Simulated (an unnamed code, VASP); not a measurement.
## Cs: VASP beside the unnamed code

```
CELL_PARAMETERS angstrom
5.79349 -7.40169 -0.45359
5.79349 7.40169 -0.45359
-4.09896 0.00000 8.44895
ATOMIC_POSITIONS crystal
Cs 0.00042 0.50934 0.52120
Cs 0.50934 0.00042 0.02120
Cs 0.96180 0.10698 0.80239
Cs 0.10698 0.96180 0.30239
Cs 0.61458 0.45442 0.81692
Cs 0.45442 0.61458 0.31692
```

Alike in both runs: functional PBE; k mesh 2 × 2 × 2; occupations gaussian, width 0.1 eV; no spin polarisation.

The unnamed code relaxed the structure, and its values are those at the end. VASP's run is a single point on that final structure, the one shown.

```csv
,VASP,unnamed code
version,VASP 6.6.1,unnamed code
potentials or method,"VASP PAW PBE potentials, release 64 (Cs_sv)","scalar-relativistic, plane waves, PAW"
plane-wave cutoff (eV),520,420
valence electrons in the cell,54,54
```

|  | VASP | unnamed code | unnamed code less VASP |
| --- | --- | --- | --- |
| gap on the k mesh at the Fermi level (eV) | none | none | - |
| pressure (GPa) | 0.0 | 0.0 | +0.01 |
| rms of the force components (eV/Å) | 0.007 | 0.007 | +0.0001 |

A gap of «none» marks a metal or a gap that the smearing closes.

The k mesh is coarse, so the values compare programs but aren't converged. Spin-orbit coupling is off throughout.
